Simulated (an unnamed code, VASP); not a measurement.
## One calculation of ZrB2, two programs

```
Zr B
1.0
     4.69191    0.00000    0.00000
     0.00000    6.28224    0.00000
     0.00000    0.00000    2.97917
Zr B
2 4
Direct
  0.50000 0.00000 0.50000
  0.00000 0.50000 0.50000
  0.50001 0.37386 0.50000
  0.49999 0.62614 0.50000
  0.00001 0.12614 0.50000
  0.99999 0.87386 0.50000
```

Alike in both runs: functional PBE; k mesh 4 × 3 × 4; occupations gaussian, width 0.2 eV; no spin polarisation.

The unnamed code relaxed the structure, and its values are those at the end. VASP's run is a single point on that final structure, the one shown.

```csv
,VASP,unnamed code
version,VASP 6.6.1,unnamed code
potentials or method,"VASP PAW PBE potentials, release 64 (Zr_sv, B)","scalar-relativistic, plane waves, PAW"
plane-wave cutoff (eV),500,420
valence electrons in the cell,36,36
```

|  | VASP | unnamed code | unnamed code less VASP |
| --- | --- | --- | --- |
| gap on the k mesh at the Fermi level (eV) | none | none | - |
| pressure (GPa) | 0.1 | 0.0 | -0.08 |
| rms of the force components (eV/Å) | 0.011 | 0.003 | -0.0071 |

A gap of «none» marks a metal or a gap that the smearing closes. The functional is the same, so the differences come from potentials, cutoffs and numerics.

The k mesh is coarse, so the values compare programs but aren't converged.

Run times:

|  | unnamed code | VASP |
| --- | --- | --- |
| wall time | 44 s | not given |
| run on | 1 thread | 1 core |
| processor | Arm Neoverse V2 | Intel Xeon 8481C |
| launch command | `dft run input.yaml --threads 1 --pin off --max-ram 2560MiB --backend cpu --events-out ev --progress --plain --runs-dir out` | `mpirun -np 1 vasp_std > vasp.out` |

Each run was timed once on a shared host, so it is rough. The unnamed code's time covers its whole relaxation, of 17 steps. The unnamed code was a development build.
